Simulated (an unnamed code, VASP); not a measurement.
Sn in VASP and in the unnamed code

```
Sn
1.0
     0.00000    3.36274    3.36274
     3.36274    0.00000    3.36274
     3.36274    3.36274    0.00000
Sn
2
Direct
  0.50000 0.50000 0.50000
  0.75000 0.75000 0.75000
```

Alike in both runs: task single point; functional LDA; k mesh 14 × 14 × 14; occupations fermi-dirac, width 0.1 eV; no spin polarisation.

|  | VASP | unnamed code |
| --- | --- | --- |
| version | VASP 6.6.1 | unnamed code |
| potentials or method | VASP PAW LDA potentials, release 64 (Sn_d), cutoff 520 eV | plane waves (420 eV) with PAW, scalar-relativistic |
| valence electrons in the cell | 28 | 28 |

```tsv
	VASP	unnamed code	unnamed code less VASP
pressure (GPa)	-3.9	-3.9	+0.03
```

LDA's correlation is that of Perdew and Zunger in VASP and of Perdew and Wang (1992) in the unnamed code.
